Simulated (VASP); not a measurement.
Set up this calculation in VASP 6.6.1, as the native input.

| Quantity | Value |
| --- | --- |
| Task | single point |
| Functional | r2SCAN |
| Potentials or basis | VASP PAW PBE potentials, release 64 (Ni) |
| Cutoff | 660 eV |
| k mesh | 9 × 9 × 9 |
| Occupations | methfessel-paxton, width 0.0173 eV |
| Spin | no spin polarisation |
| Dipole correction | no |
| Further INCAR settings | ALGO = Normal; EDIFF = 1e-06; NBANDS = 11 |

Crystal: Ni.

```
Ni
1.0
     0.00000    1.73024    1.73024
     1.73024    0.00000    1.73024
     1.73024    1.73024    0.00000
Ni
1
Direct
  0.00000 0.00000 0.00000
```

These files were run (other wordings do the same):

POSCAR

```
Ni
1.0
    0.0000000000      1.7302411076      1.7302411076
    1.7302411076      0.0000000000      1.7302411076
    1.7302411076      1.7302411076      0.0000000000
Ni
1
Direct
    0.0000000000      0.0000000000      0.0000000000
```

INCAR.step1

```
PREC = Accurate
ENCUT = 660
ISMEAR = 1
SIGMA = 0.0173
LREAL = False
LASPH = True
NELM = 120
NBANDS = 11
GGA = PE
ALGO = Normal
EDIFF = 1E-5
LWAVE = True
LCHARG = False
GGA_COMPAT = False
```

INCAR.step2

```
PREC = Accurate
ENCUT = 660
EDIFF = 1E-6
ISMEAR = 1
SIGMA = 0.0173
LREAL = False
LASPH = True
NELM = 120
ALGO = Normal
ISIF = 2
LWAVE = False
LCHARG = False
METAGGA = R2SCAN
LMIXTAU = True
NBANDS = 11
ISTART = 1
GGA_COMPAT = False
```

KPOINTS

```
regular mesh
0
Gamma
  9 9 9
```

Potentials or basis: VASP PAW PBE potentials, release 64 (Ni).

The run is started by

```sh
$ cat potpaw_PBE.64/Ni/POTCAR > POTCAR
$ cp INCAR.step1 INCAR
$ mpirun -np 1 vasp_std > vasp.out
$ cp INCAR.step2 INCAR
$ mpirun -np 1 vasp_std > vasp.out
```

Results of the run:

```yaml
Pressure: 0.6 GPa
Band_gap_on_the_k_mesh: zero (band 5 reaches 9.80 eV, above the bottom of band 6 at 8.72 eV)
```

Caveat: the PAW data sets were made with another functional, which shifts forces and pressure a little; the run has no spin polarisation.

Wall time 24 s on 1 thread of Intel(R) Xeon(R) Platinum 8488C (Sapphire Rapids) (shared host), peak memory 0.15 GiB.
